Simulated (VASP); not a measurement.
Crystal: NbNO3.

```xyz
10
Lattice="1.9458 -4.3652 0.0000 0.0000 2.6163 -3.9995 5.8693 0.0000 0.0000" Properties=species:S:1:pos:R:3 pbc="T T T"
Nb    0.0000    0.0000    0.0000
Nb    2.9347    1.3081   -1.9998
N     5.3749   -0.2204   -2.9996
N     2.4402   -1.5285   -0.9999
O     6.3206   -2.3419   -2.9996
O     5.3749   -1.5652   -0.9439
O     4.4292    0.6296   -1.0559
O     1.4946    0.5930   -0.9999
O     2.4402   -0.1838   -3.0556
O     3.3859   -2.3785   -2.9437
```

* Program: VASP 6.6.1
* Task: relaxation of cell and atoms
* Functional: PBE
* Potentials or basis: VASP PAW PBE potentials, release 64 (Nb_sv, N, O)
* Cutoff: 600 eV
* k mesh: 5 × 5 × 5
* Occupations: methfessel-paxton, width 0.0258 eV
* Spin: no spin polarisation

At the start: pressure 35.4 GPa; volume 10.25 Å³/atom.

Question: How do energy, volume and symmetry change on relaxing?

Answer: Over 28 steps the energy falls by 598.2 meV/atom and the volume is 10.64 Å³/atom (+3.8 %); space group R-3c (No. 167, to 0.1 Å) before and after.

Step by step:
```
step  energy change (eV)  largest force (eV/Å)  pressure (GPa)  volume (Å³)
   1              0.0000                0.7123           35.44       102.47
   2              0.3610                0.3983          -23.66       139.89
   3             -1.5182                0.5899           -1.65       118.22
   4             -1.5202                0.5951           -0.80       117.70
   5             -1.8546                0.6618           -1.09       118.81
   6             -2.3899                0.5960           -2.30       120.84
   7             -2.4803                0.2773           -8.68       122.44
   8             -2.6051                0.4767           -4.69       122.02
   9             -2.6979                0.8979            9.63       112.70
  10             -2.7443                0.7266            3.92       116.05
  11             -2.9503                0.8440            4.00       114.77
  12             -3.7663                1.1441            2.24       111.00
  13             -5.4389                0.2452           -3.29       103.66
  14             -5.2888                0.8176           -2.87       101.24
  15             -5.4624                0.0198           -3.35       103.06
  16             -4.7750                1.3442           16.12        94.61
  17             -5.5113                0.1473            0.09       101.31
  18             -5.5119                0.1706            0.41       101.15
  19             -5.6349                0.1133            1.13       101.96
  20             -5.9102                0.0732            2.66       103.95
  21             -5.4837                0.0664            3.71       106.00
  22             -5.9594                0.1165            2.94       104.60
  23             -5.9619                0.1087            3.11       104.87
  24             -5.8024                0.0579           -9.26       112.05
  25             -5.9764                0.0987            0.01       106.47
  26             -5.9764                0.0989            0.11       106.42
  27             -5.9820                0.0315            0.17       106.36
  28             -5.9821                0.0176            0.16       106.37
```

Final structure:
```
Nb N O
1.0
     2.03285   -4.56051    0.00000
     0.00000    2.73333   -4.17848
     5.70353   -0.19097   -0.12492
Nb N O
2 2 6
Direct
  0.00000 0.00000 0.00000
  0.00000 0.50000 0.50000
  0.50000 0.75000 0.75000
  0.50000 0.25000 0.25000
  0.85958 0.75000 0.75000
  0.50000 0.10958 0.75000
  0.14042 0.39042 0.75000
  0.14042 0.25000 0.25000
  0.50000 0.89042 0.25000
  0.85958 0.60958 0.25000
```

Time and hardware: the PBE cell relaxation behind this (10 atoms in its input) needed 64 min of wall time on one MPI rank of Intel Xeon Platinum 8259CL (Skylake/Cascade Lake). The command was `mpirun -np 1 vasp_std > vasp.out`. The host was shared, so the time is rough.
